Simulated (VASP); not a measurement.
Ir2Rh3: single point with PBE

Crystal: Ir2Rh3.

```
Ir Rh
1.0
     2.73520    0.00000    0.00000
    -1.36760    2.36875    0.00000
     0.00000    0.00000   22.05160
Ir Rh
4 6
Cartesian
  0.0000 0.0000 19.8274
  0.0000 0.0000 2.2242
  0.0000 0.0000 11.0258
  0.0000 1.5792 0.0000
  0.0000 0.0000 6.6294
  0.0000 0.0000 15.4223
  0.0000 1.5792 17.6220
  0.0000 1.5792 4.4296
  0.0000 1.5792 8.8310
  0.0000 1.5792 13.2206
```

```json
{
 "Program": "VASP 6.6.1",
 "Task": "single point",
 "Functional": "PBE",
 "Potentials or basis": "VASP PAW PBE potentials, release 64 (Ir, Rh_pv)",
 "Cutoff": "500 eV",
 "k mesh": "18 × 18 × 2",
 "Occupations": "gaussian, width 0.1 eV",
 "Spin": "no spin polarisation",
 "Dipole correction": "no",
 "Further INCAR settings": "ALGO = Normal; EDIFF = 1e-06; NBANDS = 74"
}
```

| Item | Value |
| --- | --- |
| Pressure | 0.3 GPa |
| Largest force | 0.020 eV/Å |
| Band gap on the k mesh | zero (bands 63 and 64 overlap by 2.14 eV) |

Forces in eV/Å, atoms in the order of the input:
```
Ir   0.000  0.000 -0.019
Ir   0.000  0.000  0.019
Ir   0.000  0.000  0.000
Ir   0.000  0.000  0.000
Rh   0.000  0.000 -0.001
Rh   0.000  0.000  0.001
Rh   0.000  0.000 -0.016
Rh   0.000  0.000  0.016
Rh   0.000  0.000 -0.020
Rh   0.000  0.000  0.020
```

Levels at points of the mesh, in eV from the Fermi level:
```csv
k point,band 58,band 59,band 60,band 61,band 62,band 63,band 64,band 65,band 66,band 67
"(0.00, 0.00, 0.00)",-1.64,-1.64,-1.57,-1.57,-1.34,-0.93,-0.83,-0.83,-0.81,-0.81
"(0.50, 0.00, 0.00)",0.45,0.46,0.47,0.48,0.60,0.61,0.74,0.83,1.03,1.10
"(0.00, 0.00, 0.50)",-1.97,-1.87,-1.87,-1.23,-1.23,-1.21,-1.21,-0.52,-0.52,-0.38
"(0.50, 0.00, 0.50)",0.35,0.45,0.46,0.56,0.60,0.61,0.65,0.83,1.03,1.10
```

Run time: 50 min on 1 thread of Intel Xeon 8259CL (shared host), peak memory 0.62 GiB.

Caveat: the highest band is partly filled, so the run has too few bands; spin-orbit coupling is left out, which moves the levels of the heavy elements.
